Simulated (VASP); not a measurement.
Here is a VASP 6.6.1 calculation.

The input INCAR:

```
  PREC = Accurate
  ENCUT = 400
  EDIFF = 1E-6
  ISMEAR = 0
  SIGMA = 0.05
  LREAL = F
  LASPH = T
  NELM = 120
  ALGO = Normal
  ISIF = 2
  LWAVE = F
  LCHARG = F
  LDIPOL = T
  IDIPOL = 3
  DIPOL = 0.5 0.5 0.392
  GGA = PE
  IVDW = 12
  NBANDS = 26
  GGA_COMPAT = F
  NELMDL = -8
```

File KPOINTS:

```
Automatic mesh
0
Gamma
  6 6 1
```

The input POSCAR:

```
GaSb
1.0
    4.3491655207      0.0000000000      0.0000000000
   -2.1745827604      3.7664878262      0.0000000000
    0.0000000000      0.0000000000     18.9102906451
Ga Sb
2 2
Direct
    0.3333333333      0.6666666667      0.2752546442
    0.4444444444      1.8888888889      0.5452211623
    0.6666666667      0.3333333333      0.2379656709
    0.7777777778      1.5555555556      0.5079321890
```

Potentials or basis: VASP PAW PBE potentials, release 64 (Ga_d, Sb).

Launch:

```console
$ cat potpaw_PBE.64/Ga_d/POTCAR potpaw_PBE.64/Sb/POTCAR > POTCAR
$ mpirun -np 1 vasp_std > vasp.out
```

**Question.** What does it give for the band gap on the k mesh?

**Answer.** 0.42 eV (least direct gap 0.44 eV).

**Question.** What does it give for the dispersion energy per atom?

**Answer.** -0.175 eV.

**Question.** Estimate the largest force.

**Answer.** 0.105 eV/Å.

Forces in eV/Å, atoms in the order of the input:
```
Ga   0.000  0.006  0.081
Ga   0.000 -0.006  0.015
Sb   0.000 -0.019  0.007
Sb   0.000  0.019 -0.103
```

Caveat: the cell differs from its parent crystal (layers slid over each other); semilocal functionals underestimate gaps, and a narrow one can read as zero; spin-orbit coupling is left out, which moves the levels of the heavy elements.

The PBE+D3(BJ) single point behind this (4 atoms in its input) needed 2 min of wall time on one MPI rank of Intel Xeon 8481C. The host was shared, so the time is rough.
